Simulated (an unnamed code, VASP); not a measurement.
**Two plane-wave programs on Au**

```
Au
1.0
     0.00000    2.10686    2.07618
     2.10686    0.00000    2.07618
     2.10686    2.10686    0.00000
Au
1
Direct
  0.00000 0.00000 0.00000
```

Change from the starting cell: strain +0.030 along x and y, +0.015 along z, atoms carried along.

Alike in both runs: task single point; functional r2SCAN; k mesh 20 × 20 × 20; no spin polarisation.

|  | VASP | unnamed code |
| --- | --- | --- |
| version | VASP 6.6.1 | unnamed code |
| potentials or method | VASP PAW PBE potentials, release 64 (Au) | scalar-relativistic, plane waves, PAW |
| plane-wave cutoff (eV) | 520 | 500 |
| occupations | methfessel-paxton of order 1, width 0.4 eV | cold, width 0.4 eV |
| valence electrons in the cell | 11 | 19 |

```tsv
	VASP	unnamed code	unnamed code less VASP
gap on the k mesh at the Fermi level (eV)	none	none	-
pressure (GPa)	-6.4	-6.6	-0.14
traceless stress, the component that is largest in VASP (GPa)	0.20	0.14	-0.066
```

VASP's potentials were made for PBE, not for r2SCAN. A gap of «none» marks a metal or a gap that the smearing closes. VASP's potentials hold 11 valence electrons a cell and the unnamed code's 19, so a difference there can come from the potentials and not from the codes.

Spin-orbit coupling is off throughout.

Cost of the runs:

- unnamed code: 39 s of wall time on 1 thread of an AMD EPYC (Zen 3), started by `dft run input.yaml --threads 1 --pin off --max-ram 2560MiB --backend cpu --events-out ev --progress --plain --runs-dir out`.

Each time is that of a single run on a shared host, so it is rough. A run may also have computed things that aren't shown. The unnamed code was a development build. These times show the scale of the cost.
